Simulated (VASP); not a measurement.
# Ga in VASP: single point with PBE

Aim: the single point of Ga with PBE.

All numbers are computed with VASP 6.6.1; they aren't measurements. Logs are shortened: lines on timing, memory, paths and dates and some standing lists are left out, and cuts for length are marked.

## Step 1: The cell of the first run

The cell holds a slab with vacuum, 6 atoms: a = 2.900 Å, b = 3.170 Å, c = 25.032 Å, α = 90.00°, β = 90.00°, γ = 90.00°.

## Step 2: Single point, PBE

Contents of INCAR:

```
SYSTEM = Ga
PREC = Accurate
ENCUT = 400
EDIFF = 1E-6
ISMEAR = -1
SIGMA = 0.05
LREAL = .FALSE.
LASPH = .TRUE.
NELM = 120
ALGO = Normal
ISIF = 2
LWAVE = .FALSE.
LCHARG = .FALSE.
LDIPOL = .TRUE.
IDIPOL = 3
DIPOL = 0.5 0.5 0.500
GGA = PE
NBANDS = 48
GGA_COMPAT = .FALSE.
NELMDL = -8
```

Contents of KPOINTS:

```
Automatic mesh
0
G
  9 8 1
  0 0 0
```

Contents of POSCAR:

```
Ga
1.0
    2.9000000000      0.0000000000      0.0000000000
    0.0000000000      3.1700000000      0.0000000000
    0.0000000000      0.0000000000     25.0324200000
Ga
6
Direct
    0.5000000000      0.2500000000      0.2996114639
    0.0000000000      0.7500000000      0.3756097093
    0.0000000000      0.2500000000      0.4620008773
    0.5000000000      0.7500000000      0.5379991227
    0.5000000000      0.2500000000      0.6243902907
    0.0000000000      0.7500000000      0.7003885361
```

Potentials or basis: VASP PAW PBE potentials, release 64 (Ga_d).

On the command line:

```sh
> cat potpaw_PBE.64/Ga_d/POTCAR > POTCAR
> mpirun -np 1 vasp_std > vasp.out
```

OUTCAR:

```text
SYSTEM = Ga
   PREC = Accurate
   ENCUT = 400
   EDIFF = 1E-6
   ISMEAR = -1
   LREAL = .FALSE.
   LASPH = .TRUE.
   NELM = 120
   ISIF = 2
   GGA = PE
   NELMDL = -8

 ion  position               nearest neighbor table
   1  0.500  0.250  0.300-   2 2.87   2 2.87   2 2.87   2 2.87
   2  0.000  0.750  0.376-   3 2.68   3 2.68   1 2.87   1 2.87   1 2.87   1 2.87
   3  0.000  0.250  0.462-   2 2.68   2 2.68   4 2.87   4 2.87   4 2.87   4 2.87
   4  0.500  0.750  0.538-   5 2.68   5 2.68   3 2.87   3 2.87   3 2.87   3 2.87
   5  0.500  0.250  0.624-   4 2.68   4 2.68   6 2.87   6 2.87   6 2.87   6 2.87
   6  0.000  0.750  0.700-   5 2.87   5 2.87   5 2.87   5 2.87

  LATTYP: Found a simple orthorhombic cell.
 ALAT       =     2.9000000000
 B/A-ratio  =     1.0931034483
 C/A-ratio  =     8.6318689655

  Lattice vectors:

 A1 = (   2.9000000000,   0.0000000000,   0.0000000000)
 A2 = (   0.0000000000,   3.1700000000,   0.0000000000)
 A3 = (   0.0000000000,   0.0000000000,  25.0324200000)

Analysis of symmetry for initial positions (statically):
=====================================================================
 Subroutine PRICEL returns:
 Original cell was already a primitive cell.

 Routine SETGRP: Setting up the symmetry group for a
 simple orthorhombic supercell.

 Subroutine GETGRP returns: Found  8 space group operations
 (whereof  2 operations were pure point group operations)
 out of a pool of  8 trial point group operations.

The static configuration has the point symmetry C_1h.
 The point group associated with its full space group is D_2h.

Analysis of symmetry for dynamics (positions and initial velocities):
=====================================================================
 Subroutine PRICEL returns:
 Original cell was already a primitive cell.

 Routine SETGRP: Setting up the symmetry group for a
 simple orthorhombic supercell.

 Subroutine GETGRP returns: Found  8 space group operations
 (whereof  2 operations were pure point group operations)
 out of a pool of  8 trial point group operations.

The dynamic configuration has the point symmetry C_1h.
 The point group associated with its full space group is D_2h.

 Subroutine INISYM returns: Found  8 space group operations
 (whereof  2 operations are pure point group operations),
 and found     1 'primitive' translations

----------------------------------------------------------------------------------------

                                     Primitive cell

  volume of cell :     230.1230
[... 106 lines left out ...]
   PSTRESS=    0.0 pullay stress
   NELECT =      78.0000    total number of electrons
   NUPDOWN=      -1.0000    fix difference up-down
   EMIN   =  10.00;   EMAX   =-10.00  energy-range for DOS
   EFERMI =   0.00;   METHOD = LEGACY
   ISMEAR =    -1;   SIGMA  =   0.05  broadening in eV -4-tet -1-fermi 0-gaus
   EFERMI_NEDOS =   21; number of points for ismear=-14 and -15
   IALGO  =     38    algorithm
   IMIX   =      4    mixing-type and parameters
     AMIX     =   0.40;   BMIX     =  1.00
     AMIX_MAG =   1.60;   BMIX_MAG =  1.00
  volume/ion in A,a.u.               =      38.35       258.82
  Fermi-wavevector in a.u.,A,eV,Ry     =   1.141440  2.157008 17.726823  1.302885
  Thomas-Fermi vector in A             =   2.278140
   LORBIT       =      0    0 simple, 1 ext, 2 COOP (PROOUT), +10 PAW based schemes
   GGA     = PE    functional components
   LHFCALC =     F    Hartree Fock is set to
   AEXX    =    0.0000 exact exchange contribution
   IVDW    =     0    specifies the selected vdW correction
   LEPSILON=     F    determine dielectric tensor
   LRPA    =     F    only Hartree local field effects (RPA)
 non-spin polarized calculation
  energy-cutoff  :      400.00
  volume of cell :      230.12
 maximum number of plane-waves:      4254
 NGX is ok and might be reduce to    20

 dipolmoment           0.000000      0.000000     -0.000000 electrons x Angstroem

 number of electron      78.0000067 magnetization

 dipolmoment           0.000000      0.000000      0.000000 electrons x Angstroem

 Free energy of the ion-electron system (eV)
  ---------------------------------------------------
  ext. energy  EPLUGINS =         0.00000000
  ---------------------------------------------------
  free energy    TOTEN  =       -16.76773977 eV

  energy without entropy =      -16.74901072  energy(sigma->0) =      -16.75837524

 E-fermi :   0.4858     XC(G=0):  -6.0551

 val. band max:        0.3322929572   @ k =   0.4444   0.1250   0.0000
 cond. band min:       0.4967365869   @ k =   0.4444   0.3750   0.0000
 fundamental gap:      0.1644436297
 Fermi energy:         0.4857868126

 k-point     1 :       0.0000    0.0000    0.0000
  band No.  band energies     occupation
      1     -14.7108      2.00000
      2     -14.6492      2.00000
      3     -14.6326      2.00000
      4     -14.6206      2.00000
      5     -14.5711      2.00000
      6     -14.5342      2.00000
[... 1213 lines left out ...]
     47       3.2735      0.00000
     48       3.2735      0.00000

 [... further k-points ...]

------------------------ aborting loop because EDIFF is reached ----------------------------------------

 vacuum level on the upper side and lower side of the slab       (xc-potential included)        -0.163        -0.163

  FORCE on cell =-STRESS in cart. coord.  units (eV):
  Direction    XX          YY          ZZ          XY          YZ          ZX
  --------------------------------------------------------------------------------------
  -------------------------------------------------------------------------------------
  Total       -2.2299587     -1.1337560      2.6189722      0.0000000      0.0000000      0.0000000
  in kB      -15.5255609     -7.8935085     18.2339761      0.0000000      0.0000000      0.0000000
  external PRESSURE =      -1.7283644 kB  Pullay stress =       0.0000000 kB

 VOLUME and BASIS-vectors are now :
 -----------------------------------------------------------------------------
  energy-cutoff  :      400.00
  volume of cell :      230.12
      direct lattice vectors                 reciprocal lattice vectors
     2.900000000  0.000000000  0.000000000     0.344827586  0.000000000  0.000000000
     0.000000000  3.170000000  0.000000000     0.000000000  0.315457413  0.000000000
     0.000000000  0.000000000 25.032420000     0.000000000  0.000000000  0.039948195

 POSITION                                       TOTAL-FORCE (eV/Angst)
 -----------------------------------------------------------------------------------
      1.45000      0.79250      7.50000        -0.000000     -0.000000     -0.272519
      0.00000      2.37750      9.40242        -0.000000     -0.000000     -0.079195
      0.00000      0.79250     11.56500        -0.000000      0.000000      0.143733
      1.45000      2.37750     13.46742        -0.000000      0.000000     -0.143733
      1.45000      0.79250     15.63000         0.000000      0.000000      0.079195
      0.00000      2.37750     17.53242        -0.000000     -0.000000      0.272519
 -----------------------------------------------------------------------------------
    total drift:                               -0.000000      0.000000      0.000000

  FREE ENERGIE OF THE ION-ELECTRON SYSTEM (eV)
  ---------------------------------------------------
  free  energy   TOTEN  =       -16.7677397697 eV

  energy  without entropy=      -16.7490107150  energy(sigma->0) =      -16.75837524

 vacuum level on the upper side and lower side of the slab         4.757         4.757
```

OSZICAR:

```text
N       E                     dE             d eps       ncg     rms          rms(c)
DAV:   1     0.604265238291E+03    0.60427E+03   -0.34720E+04  2568   0.212E+03
DAV:   2     0.705414521430E+02   -0.53372E+03   -0.51589E+03  2472   0.550E+02
DAV:   3    -0.130270055966E+02   -0.83568E+02   -0.80485E+02  2824   0.163E+02
[... 18 lines left out ...]
DAV:  22    -0.167676892173E+02   -0.42315E-04   -0.29794E-05  2712   0.648E-02    0.488E-03
DAV:  23    -0.167677317779E+02   -0.42561E-04   -0.14862E-05  2488   0.448E-02    0.107E-03
DAV:  24    -0.167677358763E+02   -0.40984E-05   -0.98575E-07  1792   0.178E-02    0.300E-04
DAV:  25    -0.167677394687E+02   -0.35924E-05   -0.52331E-07  1536   0.595E-03    0.489E-04
DAV:  26    -0.167677397697E+02   -0.30097E-06   -0.20982E-07  1640   0.585E-03
   1 F= -.16767740E+02 E0= -.16758375E+02  d E =-.187291E-01
```

stdout:

```text
POSCAR found type information on POSCAR Ga
 POSCAR found :  1 types and       6 ions
 scaLAPACK will be used
 LDA part: xc-table for (Slater+PW92), standard interpolation
 POSCAR, INCAR and KPOINTS ok, starting setup
 FFT: planning ... GRIDC
 FFT: planning ... GRID_SOFT
 FFT: planning ... GRID
 WAVECAR not read
 entering main loop
```

Run time: 3.4 min. Hardware: 1 thread of Intel Xeon (Emerald Rapids), shared host; peak memory 0.34 GiB.

What came out:

| Quantity | Value |
| --- | --- |
| Free energy | -16.7677 eV |
| Largest force | 0.273 eV/Å |
| Band gap on the k mesh | zero (bands 39 and 40 overlap by 5.01 eV) |

Forces in eV/Å, atoms in the order of the input:
```
Ga   0.000  0.000 -0.273
Ga   0.000  0.000 -0.079
Ga   0.000  0.000  0.144
Ga   0.000  0.000 -0.144
Ga   0.000  0.000  0.079
Ga   0.000  0.000  0.273
```

The gap in the log of VASP goes by the Fermi energy; the results here count the filled bands.